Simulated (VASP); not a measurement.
A run of VASP 6.6.1 is set up as follows.

INCAR

```
SYSTEM = GeF2
  ALGO = Normal
  DIPOL = 0.5 0.5 0.276
  EDIFF = 1E-7
  ENCUT = 520
  GGA = PE
  IDIPOL = 3
  ISIF = 2
  ISMEAR = 0
  IVDW = 12
  LASPH = .TRUE.
  LCHARG = .TRUE.
  LDIPOL = .TRUE.
  LELF = .TRUE.
  LREAL = .FALSE.
  LVACPOTAV = .TRUE.
  LVHAR = .TRUE.
  LWAVE = .FALSE.
  NBANDS = 37
  NELM = 80
  PREC = Accurate
  SIGMA = 0.02
```

File KPOINTS:

```
k-points
0
G
  6 6 1
  0 0 0
```

Contents of POSCAR:

```
GeF2
1.0
    4.0339162033      0.1091652275      0.0000000000
   -1.9210545551      3.5487950601      0.0000000000
    0.0000000000      0.0000000000     43.4237420800
Ge F
2 4
Direct
    0.9391930822      0.6550966546      0.2358405602
    0.3217633212      0.2725264156      0.3168524794
    1.1101256500      0.1094596951      0.2566199527
    0.3966254131      0.8136855051      0.2166407461
    0.4803521718      0.7299587464      0.3360522935
    0.7761263617      0.4434589833      0.2960730869
```

Potentials or basis: VASP PAW PBE potentials, release 64 (Ge_d, F).

The run is started by

```console
$ cat potpaw_PBE.64/Ge_d/POTCAR potpaw_PBE.64/F/POTCAR > POTCAR
$ mpirun -np 1 vasp_std > vasp.out
```

**Question.** Predict the largest force.

**Answer.** 0.137 eV/Å.

**Question.** Estimate the ionisation potential of the upper face.

**Answer.** 7.18 eV.

**Question.** Estimate the band gap on the k mesh.

**Answer.** 3.81 eV (least direct gap 4.15 eV).

**Question.** What does it give for the dispersion energy per atom?

**Answer.** -0.091 eV.

Forces on the atoms (eV/Å):
```
Ge  -0.074 -0.116 -0.005
Ge  -0.063 -0.122  0.005
F   -0.008  0.082  0.045
F    0.083  0.032 -0.039
F   -0.013  0.088  0.039
F    0.075  0.035 -0.045
```

The PBE+D3(BJ) single point behind this (6 atoms in its input) needed 16 min on one MPI rank of Intel Xeon Platinum 8259CL (Skylake/Cascade Lake). The host was shared with other jobs, which can slow a run.
